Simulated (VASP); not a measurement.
A run of VASP 6.6.1 is set up as follows.

File INCAR:

```
  PREC = Accurate
  ENCUT = 400
  EDIFF = 1E-8
  ISMEAR = -1
  SIGMA = 0.08
  LREAL = F
  LASPH = T
  NELM = 120
  ALGO = Normal
  ISIF = 2
  LWAVE = F
  LCHARG = F
  GGA = PS
  LEFG = T
  NBANDS = 8
  GGA_COMPAT = F
```

Contents of KPOINTS:

```
regular mesh
0
Gamma
  12 12 12
```

File POSCAR:

```
Sb
1.0
    3.2232000000      0.0000000000      0.0000000000
    0.0000000000      3.2232000000      0.0000000000
    0.0000000000      0.0000000000      3.1600000000
Sb
1
Direct
    0.0000000000      0.0000000000      0.0000000000
```

Potentials or basis: VASP PAW PBE potentials, release 64 (Sb).

Run with:

```sh
$ cat potpaw_PBE.64/Sb/POTCAR > POTCAR
$ mpirun -np 1 vasp_std > vasp.out
```

(1) Predict the pressure.

(2) What does it give for the band gap on the k mesh?

## Answers

(1) -6.0 GPa.

(2) zero (an odd number of electrons rules out a gap without spin polarisation).

Caveat: the cell differs from its parent crystal (equal xx and yy strain of +2 %); the cell stands under tension; without QUAD_EFG the Cq values of the log hold for a quadrupole moment of 1 mb, not for the nuclei; the PAW data sets were made with another functional, which shifts forces and pressure a little; spin-orbit coupling is left out, which moves the levels of the heavy elements; an odd number of electrons without spin polarisation forces a metal; a magnetic or distorted state may lie lower.

The VASP run behind this took 13 s of wall time on one MPI rank of Intel Xeon 8481C. The host was shared with other jobs.
